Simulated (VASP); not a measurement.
# TaAl5B (P-3m1) in VASP: relaxation of cell and atoms with PBE

Aim: the relaxation of cell and atoms of TaAl5B with PBE.

Everything below comes from runs of VASP 6.6.1. Logs are shortened: lines on timing, memory, paths and dates and some standing lists are left out, and cuts for length are marked.

## 1. The cell of the first run

It takes space group P-3m1 (No. 164, trigonal). Conventional cell: a = 2.973 Å, b = 2.973 Å, c = 28.328 Å, α = 90.00°, β = 90.00°, γ = 120.00°. Ta (site symmetry 3m) has 6 B at 2.43 Å and 3 Al at 2.83 Å and 6 Ta at 2.97 Å within 3.2 Å. Al (site symmetry 3m) has 12 Al at 2.81 to 2.97 Å within 3.7 Å. Al (site symmetry 3m) has 12 Al at 2.81 to 2.97 Å within 3.7 Å. Al (site symmetry 3m) has 12 Al at 2.84 to 2.97 Å within 3.7 Å. Al (site symmetry 3m) has 12 Al at 2.84 to 2.97 Å within 3.7 Å. Within 3.7 Å of Al (site symmetry 3m) lie 3 Ta at 2.83 Å and 9 Al at 2.85 to 2.97 Å. Within 2.3 Å of B (site symmetry 3m) lie 3 B at 1.72 Å.

## 2. Relaxation of cell and atoms, PBE

Input file INCAR:

```
SYSTEM = TaAl5B
PREC = Accurate
ENCUT = 600
EDIFF = 1E-6
ISMEAR = 0
SIGMA = 0.1
LREAL = .False.
LASPH = .True.
NELM = 80
ALGO = Fast
ISIF = 3
LWAVE = .False.
LCHARG = .False.
GGA = PE
IBRION = 2
NSW = 100
EDIFFG = -0.01
```

Input file KPOINTS:

```
Automatic mesh
0
Gamma
  12 12 2
  0 0 0
```

Input file POSCAR:

```
TaAl5B
1.0
    2.9728288471      0.0000000000      0.0000000000
   -1.4864144236      2.5745453027      0.0000000000
    0.0000000000      0.0000000000     28.3283544227
Ta Al B
2 10 2
Direct
    0.0000000000      0.0000000000      0.4393576016
    0.0000000000      0.0000000000      0.5606423984
    0.6666666667      0.3333333333      0.2793306004
    0.0000000000      0.0000000000      0.2007495349
    0.3333333333      0.6666666667      0.1205074338
    0.6666666667      0.3333333333      0.0404265504
    0.3333333333      0.6666666667      0.9595734496
    0.6666666667      0.3333333333      0.6402398032
    0.3333333333      0.6666666667      0.3597601968
    0.0000000000      0.0000000000      0.7992504651
    0.6666666667      0.3333333333      0.8794925662
    0.3333333333      0.6666666667      0.7206693996
    0.3333333333      0.6666666667      0.5001024640
    0.6666666667      0.3333333333      0.4998975360
```

Potentials or basis: VASP PAW PBE potentials, release 64 (Ta_pv, Al, B).

On the command line:

```
cat potpaw_PBE.64/Ta_pv/POTCAR potpaw_PBE.64/Al/POTCAR potpaw_PBE.64/B/POTCAR > POTCAR
mpirun -np 1 vasp_std > vasp.out
```

OUTCAR:

```text
SYSTEM = TaAl5B
   PREC = Accurate
   ENCUT = 600
   EDIFF = 1E-6
   ISMEAR = 0
   LREAL = .False.
   LASPH = .True.
   NELM = 80
   ISIF = 3
   GGA = PE
   IBRION = 2
   NSW = 100
   EDIFFG = -0.01

 ion  position               nearest neighbor table
   1  0.000  0.000  0.439-  14 2.43  14 2.43  14 2.43  13 2.43  13 2.43  13 2.43   9 2.83   9 2.83
                             9 2.83   2 3.44
   2  0.000  0.000  0.561-  13 2.43  13 2.43  13 2.43  14 2.43  14 2.43  14 2.43   8 2.83   8 2.83
                             8 2.83   1 3.44
   3  0.667  0.333  0.279-   4 2.81   4 2.81   4 2.81   9 2.85   9 2.85   9 2.85
   4  0.000  0.000  0.201-   3 2.81   3 2.81   3 2.81   5 2.85   5 2.85   5 2.85
   5  0.333  0.667  0.121-   6 2.84   6 2.84   6 2.84   4 2.85   4 2.85   4 2.85
   6  0.667  0.333  0.040-   5 2.84   5 2.84   5 2.84   7 2.86   7 2.86   7 2.86
   7  0.333  0.667  0.960-  11 2.84  11 2.84  11 2.84   6 2.86   6 2.86   6 2.86
   8  0.667  0.333  0.640-   2 2.83   2 2.83   2 2.83  12 2.85  12 2.85  12 2.85
   9  0.333  0.667  0.360-   1 2.83   1 2.83   1 2.83   3 2.85   3 2.85   3 2.85
  10  0.000  0.000  0.799-  12 2.81  12 2.81  12 2.81  11 2.85  11 2.85  11 2.85
  11  0.667  0.333  0.879-   7 2.84   7 2.84   7 2.84  10 2.85  10 2.85  10 2.85
  12  0.333  0.667  0.721-  10 2.81  10 2.81  10 2.81   8 2.85   8 2.85   8 2.85
  13  0.333  0.667  0.500-  14 1.72  14 1.72  14 1.72   2 2.43   2 2.43   2 2.43   1 2.43   1 2.43
                             1 2.43
  14  0.667  0.333  0.500-  13 1.72  13 1.72  13 1.72   1 2.43   1 2.43   1 2.43   2 2.43   2 2.43
                             2 2.43

  LATTYP: Found a hexagonal cell.
 ALAT       =     2.9728288471
 C/A-ratio  =     9.5290902638

  Lattice vectors:

 A1 = (   2.9728288471,   0.0000000000,   0.0000000000)
 A2 = (  -1.4864144236,   2.5745453027,   0.0000000000)
 A3 = (   0.0000000000,   0.0000000000,  28.3283544227)

Analysis of symmetry for initial positions (statically):
=====================================================================
 Subroutine PRICEL returns:
 Original cell was already a primitive cell.

 Routine SETGRP: Setting up the symmetry group for a
 hexagonal supercell.

 Subroutine GETGRP returns: Found 12 space group operations
 (whereof 12 operations were pure point group operations)
 out of a pool of 24 trial point group operations.

The static configuration has the point symmetry D_3d.

Analysis of symmetry for dynamics (positions and initial velocities):
=====================================================================
 Subroutine PRICEL returns:
 Original cell was already a primitive cell.

 Routine SETGRP: Setting up the symmetry group for a
 hexagonal supercell.

 Subroutine GETGRP returns: Found 12 space group operations
 (whereof 12 operations were pure point group operations)
 out of a pool of 24 trial point group operations.

The dynamic configuration has the point symmetry D_3d.

 Subroutine INISYM returns: Found 12 space group operations
 (whereof 12 operations are pure point group operations),
 and found     1 'primitive' translations

----------------------------------------------------------------------------------------

                                     Primitive cell

  volume of cell :     216.8162

  direct lattice vectors                    reciprocal lattice vectors
     2.972828847  0.000000000  0.000000000     0.336379944  0.194209051  0.000000000
    -1.486414424  2.574545303  0.000000000     0.000000000  0.388418102  0.000000000
     0.000000000  0.000000000 28.328354423     0.000000000  0.000000000  0.035300321

  length of vectors
     2.972828847  2.972828847 28.328354423     0.388418102  0.388418102  0.035300321

  position of ions in fractional coordinates (direct lattice)
     0.000000000  0.000000000  0.439357602
     0.000000000  0.000000000  0.560642398
     0.666666667  0.333333333  0.279330600
     0.000000000  0.000000000  0.200749535
     0.333333333  0.666666667  0.120507434
     0.666666667  0.333333333  0.040426550
     0.333333333  0.666666667  0.959573450
     0.666666667  0.333333333  0.640239803
     0.333333333  0.666666667  0.359760197
     0.000000000  0.000000000  0.799250465
     0.666666667  0.333333333  0.879492566
     0.333333333  0.666666667  0.720669400
     0.333333333  0.666666667  0.500102464
     0.666666667  0.333333333  0.499897536

  ion indices of the primitive-cell ions
   primitive index   ion index
                 1           1
                 2           2
                 3           3
                 4           4
                 5           5
                 6           6
                 7           7
                 8           8
                 9           9
                10          10
                11          11
                12          12
                13          13
                14          14

----------------------------------------------------------------------------------------

 KPOINTS: Automatic mesh

Automatic generation of k-mesh.
 Grid dimensions read from file:
 generate k-points for:   12   12    2

 Generating k-lattice:

  Cartesian coordinates                     Fractional coordinates (reciprocal lattice)
     0.028031662  0.016184088  0.000000000     0.083333333  0.000000000  0.000000000
     0.000000000  0.032368175  0.000000000     0.000000000  0.083333333  0.000000000
     0.000000000  0.000000000  0.017650160     0.000000000  0.000000000  0.500000000

  Length of vectors
     0.032368175  0.032368175  0.017650160

  Shift w.r.t. Gamma in fractional coordinates (k-lattice)
     0.000000000  0.000000000  0.000000000

 Subroutine IBZKPT returns following result:
 ===========================================

 Found     38 irreducible k-points:

 Following reciprocal coordinates:
            Coordinates               Weight
  0.000000  0.000000  0.000000      1.000000
  0.083333  0.000000  0.000000      6.000000
  0.166667  0.000000  0.000000      6.000000
  0.250000  0.000000  0.000000      6.000000
  0.333333 -0.000000  0.000000      6.000000
  0.416667  0.000000  0.000000      6.000000
[... 16 lines left out ...]
  0.250000  0.000000  0.500000      6.000000
  0.333333 -0.000000  0.500000      6.000000
 [... further k-points ...]
   k-points           NKPTS =     38   k-points in BZ     NKDIM =     38   number of bands    NBANDS=     37
   number of dos      NEDOS =    301   number of ions     NIONS =     14
   total plane-waves  NPLWV = 138240
   dimension x,y,z NGX =    24 NGY =   24 NGZ =  240
   dimension x,y,z NGXF=    48 NGYF=   48 NGZF=  480
   ions per type =               2  10   2
   NGX,Y,Z   is equivalent  to a cutoff of  13.42, 13.42, 14.08 a.u.
   NGXF,Y,Z  is equivalent  to a cutoff of  26.84, 26.84, 28.17 a.u.
 SYSTEM =  TaAl5B
   PREC   = accura    normal or accurate (medium, high low for compatibility)
   ISTART =      0    job   : 0-new  1-cont  2-samecut
   ICHARG =      2    charge: 1-file 2-atom 10-const
   ISPIN  =      1    spin polarized calculation?
   LNONCOLLINEAR =      F non collinear calculations
   LSORBIT =      F    spin-orbit coupling
   LASPH  =      T    aspherical Exc in radial PAW
   ENCUT  =  600.0 eV  44.10 Ry    6.64 a.u.   5.94  5.94 56.58*2*pi/ulx,y,z
   NELM   =     80;   NELMIN=  2; NELMDL= -5     # of ELM steps
   EDIFF  = 0.1E-05   stopping-criterion for ELM
   LREAL  =      F    real-space projection
   EDIFFG = -.1E-01   stopping-criterion for IOM
   NSW    =    100    number of steps for IOM
   IBRION =      2    ionic relax: 0-MD 1-quasi-New 2-CG
   NFREE  =      1    steps in history (QN), initial steepest desc. (CG)
   ISIF   =      3    stress and relaxation
   ISYM   =      2    0-nonsym 1-usesym 2-fastsym
   POTIM  = 0.5000    time-step for ionic-motion
   TEBEG  =    0.0;   TEEND  =   0.0 temperature during run
   PSTRESS=    0.0 pullay stress
   NELECT =      58.0000    total number of electrons
   NUPDOWN=      -1.0000    fix difference up-down
   EMIN   =  10.00;   EMAX   =-10.00  energy-range for DOS
   EFERMI =   0.00;   METHOD = LEGACY
   ISMEAR =     0;   SIGMA  =   0.10  broadening in eV -4-tet -1-fermi 0-gaus
   EFERMI_NEDOS =   21; number of points for ismear=-14 and -15
   IALGO  =     68    algorithm
   IMIX   =      4    mixing-type and parameters
     AMIX     =   0.40;   BMIX     =  1.00
     AMIX_MAG =   1.60;   BMIX_MAG =  1.00
  volume/ion in A,a.u.               =      15.49       104.51
  Fermi-wavevector in a.u.,A,eV,Ry     =   1.054841  1.993360 15.139053  1.112689
  Thomas-Fermi vector in A             =   2.190016
   LORBIT       =      0    0 simple, 1 ext, 2 COOP (PROOUT), +10 PAW based schemes
   GGA     = PE    functional components
   LHFCALC =     F    Hartree Fock is set to
   AEXX    =    0.0000 exact exchange contribution
   IVDW    =     0    specifies the selected vdW correction
   LEPSILON=     F    determine dielectric tensor
   LRPA    =     F    only Hartree local field effects (RPA)
 conjugate gradient relaxation of ions
 non-spin polarized calculation
 RMM-DIIS sequential band-by-band and
 Gauss-broadening in eV      SIGMA  =   0.10
  energy-cutoff  :      600.00
  volume of cell :      216.82
 maximum number of plane-waves:      7296
 NGX is ok and might be reduce to    24
   NGX = 11   NGY = 11   NGZ =113

--------------------------------------- Ionic step        1  -------------------------------------------

 number of electron      57.9999997 magnetization

 Free energy of the ion-electron system (eV)
  ---------------------------------------------------
  ext. energy  EPLUGINS =         0.00000000
  ---------------------------------------------------
  free energy    TOTEN  =       -77.00378350 eV

  energy without entropy =      -76.97494637  energy(sigma->0) =      -76.98936494

------------------------ aborting loop because EDIFF is reached ----------------------------------------

  FORCE on cell =-STRESS in cart. coord.  units (eV):
  Direction    XX          YY          ZZ          XY          YZ          ZX
  --------------------------------------------------------------------------------------
  -------------------------------------------------------------------------------------
  Total        0.0525575      0.0525575      0.1319689     -0.0000000      0.0000000      0.0000000
  in kB        0.3883770      0.3883770      0.9751924     -0.0000000      0.0000000      0.0000000
  external PRESSURE =       0.5839821 kB  Pullay stress =       0.0000000 kB
[... 129 lines left out ...]
  energy  without entropy=      -76.9750016108  energy(sigma->0) =      -76.98941511

--------------------------------------- Ionic step        4  -------------------------------------------

 number of electron      57.9999997 magnetization

 Free energy of the ion-electron system (eV)
  ---------------------------------------------------
  ext. energy  EPLUGINS =         0.00000000
  ---------------------------------------------------
  free energy    TOTEN  =       -77.00385410 eV

  energy without entropy =      -76.97499761  energy(sigma->0) =      -76.98942586

 E-fermi :   7.5461     XC(G=0): -10.6531

 val. band max:        7.5406469099   @ k =   0.3333   0.3333   0.5000
 cond. band min:       7.5484368472   @ k =   0.4167   0.0000   0.0000
 fundamental gap:      0.0077899373
 Fermi energy:         7.5461191507

 k-point     1 :       0.0000    0.0000    0.0000
  band No.  band energies     occupation
      1     -27.2407      2.00000
      2     -27.1271      2.00000
      3     -26.5296      2.00000
      4     -26.5296      2.00000
      5     -26.5219      2.00000
      6     -26.5219      2.00000
[... 949 lines left out ...]
     36      10.1468      0.00000
     37      10.2089      0.00000

 [... further k-points ...]
[... 5 lines left out ...]
  --------------------------------------------------------------------------------------
  -------------------------------------------------------------------------------------
  Total       -0.0180272     -0.0180272     -0.0196141      0.0000000     -0.0000000      0.0000000
  in kB       -0.1331140     -0.1331140     -0.1448321      0.0000000     -0.0000000      0.0000000
  external PRESSURE =      -0.1370201 kB  Pullay stress =       0.0000000 kB
[... 29 lines left out ...]
  FREE ENERGIE OF THE ION-ELECTRON SYSTEM (eV)
  ---------------------------------------------------
  free  energy   TOTEN  =       -77.0038541027 eV

  energy  without entropy=      -76.9749976094  energy(sigma->0) =      -76.98942586

 reached required accuracy - stopping structural energy minimisation
```

Run time: 17 min. Hardware: 1 thread of Intel Xeon 8259CL, shared host; peak memory 0.58 GiB.

What came out:

```
Free energy                           : -77.0039 eV
Relaxed volume                        : 15.50 Å³/atom
Relaxed cell                          : a = 2.973 Å, b = 2.973 Å, c = 28.344 Å, α = 90.00°, β = 90.00°, γ = 120.00°
Space group after relaxing (to 0.1 Å) : P-3m1 (No. 164)
Energy gained by relaxing             : 0.0 meV/atom
Ionic steps                           : 4
Pressure after relaxing               : 0.0 GPa
Largest force after relaxing          : 0.010 eV/Å
```

Forces in eV/Å, atoms in the order of the input:
```
Ta   0.000  0.000 -0.002
Ta   0.000  0.000  0.002
Al   0.000  0.000  0.002
Al   0.000  0.000 -0.002
Al   0.000  0.000 -0.003
Al   0.000  0.000 -0.001
Al   0.000  0.000  0.001
Al   0.000  0.000 -0.010
Al   0.000  0.000  0.010
Al   0.000  0.000  0.002
Al   0.000  0.000  0.003
Al   0.000  0.000 -0.002
B    0.000  0.000  0.001
B    0.000  0.000 -0.001
```

Final structure:
```
Ta Al B
1.0
     2.97310    0.00000    0.00000
    -1.48655    2.57478    0.00000
     0.00000    0.00000   28.34428
Ta Al B
2 10 2
Direct
  0.00000 0.00000 0.43940
  0.00000 0.00000 0.56060
  0.66667 0.33333 0.27934
  0.00000 0.00000 0.20073
  0.33333 0.66667 0.12049
  0.66667 0.33333 0.04042
  0.33333 0.66667 0.95958
  0.66667 0.33333 0.64021
  0.33333 0.66667 0.35979
  0.00000 0.00000 0.79927
  0.66667 0.33333 0.87951
  0.33333 0.66667 0.72066
  0.33333 0.66667 0.50009
  0.66667 0.33333 0.49991
```

Caveat: the highest band is partly filled, so the run has too few bands; spin-orbit coupling is left out, which moves the levels of the heavy elements.
